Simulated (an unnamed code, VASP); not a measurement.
# Two plane-wave programs on Si3C

```
Si C
1.0
     2.74344    0.00000    0.00000
     0.00000    2.74344    0.00000
     0.00000    0.00000    7.75961
Si C
3 1
Cartesian
  0.0000 0.0000 0.0000
  1.3717 1.3717 1.9399
  1.3717 1.3717 5.8197
  0.0000 0.0000 3.8798
```

Alike in both runs: task relaxation of cell and atoms; functional PBE; k mesh 6 × 6 × 2; occupations gaussian, width 0.1 eV; no spin polarisation.

|  | VASP | unnamed code |
| --- | --- | --- |
| version | VASP 6.6.1 | unnamed code |
| potentials or method | VASP PAW PBE potentials, release 64 (Si, C) | scalar-relativistic, plane waves, PAW |
| plane-wave cutoff (eV) | 600 | 420 |
| valence electrons in the cell | 16 | 16 |

```csv
,VASP,unnamed code,unnamed code less VASP
"gap on the k mesh at the Fermi level, each at its own relaxed structure (eV)",none,none,-
relaxed volume (Å³/atom),11.69,12.45,+0.761
relaxed length of the cell vector where the two differ most in proportion (Å),5.803,7.082,+1.2795
```

A gap of «none» marks a metal or a gap that the smearing closes. One of these differences is far larger than is usual between the two programs; its cause wasn't traced.

The k mesh is coarse, so the values compare programs but aren't converged. Noted on VASP's run: the volume moved by over 15 %; too few bands were computed for a metal, which touches its energy and stress.

Run times:

- unnamed code: 18 s of wall time on 1 thread of an Intel Xeon at 2.7 GHz, started by `dft run input.yaml --threads 1 --pin off --max-ram 2560MiB --backend cpu --events-out ev --progress --plain --runs-dir out`.

Each run was timed once on a host shared with other jobs, which can slow it. The unnamed code's time covers its whole relaxation, of 11 steps. The unnamed code was a development build. These times show the scale of the cost.
